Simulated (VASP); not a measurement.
Input of a VASP 6.6.1 run:

Contents of INCAR:

```
SYSTEM = MoS2
PREC = Accurate
ENCUT = 500
EDIFF = 1E-6
ISMEAR = 0
SIGMA = 0.02
LREAL = .FALSE.
LASPH = .TRUE.
NELM = 120
ALGO = Normal
ISIF = 2
LWAVE = .FALSE.
LCHARG = .TRUE.
GGA = PS
LELF = .TRUE.
LVHAR = .TRUE.
NBANDS = 35
GGA_COMPAT = .FALSE.
```

KPOINTS

```
Automatic mesh
0
G
  12 12 2
  0 0 0
```

File POSCAR:

```
MoS2
1.0
    3.1414007804      0.0000000000      0.0000000000
   -1.5707003902      2.7205328793      0.0000000000
    0.0000000000      0.0000000000     12.5813794684
Mo S
2 4
Direct
    0.3333333333      0.6666666667      0.2500000000
    0.6666666667      0.3333333333      0.7500000000
    0.3333333333      0.6666666667      0.6260815371
    0.6666666667      0.3333333333      0.1260815371
    0.3333333333      0.6666666667      0.8739184629
    0.6666666667      0.3333333333      0.3739184629
```

Potentials or basis: VASP PAW PBE potentials, release 64 (Mo_sv, S).

Launch:

```console
$ cat potpaw_PBE.64/Mo_sv/POTCAR potpaw_PBE.64/S/POTCAR > POTCAR
$ mpirun -np 1 vasp_std > vasp.out
```

(1) What does it give for the band gap on the k mesh?

(2) What does it give for the pressure?

## Answers

(1) 1.00 eV (least direct gap 1.75 eV).

(2) 0.0 GPa.

Caveat: the PAW data sets were made with another functional, which shifts forces and pressure a little; this functional lacks dispersion, which binds layers or chains, so the pressure and a relaxed spacing across them are unreliable.

**What was measured.**

From “Multiwavelength excitation Raman Scattering Analysis of bulk and 2 dimensional MoS2: Vibrational properties of atomically thin MoS2 layers”, 2015, arxiv:1506.03228, for a bulk crystal of MoS2 at 300 K: band gap 1.3 eV (indirect).

Measured gap of MoS2: 1.3 eV (indirect; 300 K; “Multiwavelength excitation Raman Scattering Analysis of bulk and 2 dimensional MoS2: Vibrational properties of atomically thin MoS2 layers”, 2015, arxiv:1506.03228). This calculation gives 1.00 eV (-0.30 eV). Spin-orbit coupling on Mo is left out. The value is that of PBEsol on a finite k mesh, which can miss the band edges, without temperature or zero-point motion. Semilocal functionals fall short of measured gaps as a rule.

The PBEsol single point behind this (6 atoms in its input) needed 2.4 min of wall time on one MPI rank of Intel Xeon (Emerald Rapids). The host was shared, so the time is rough.
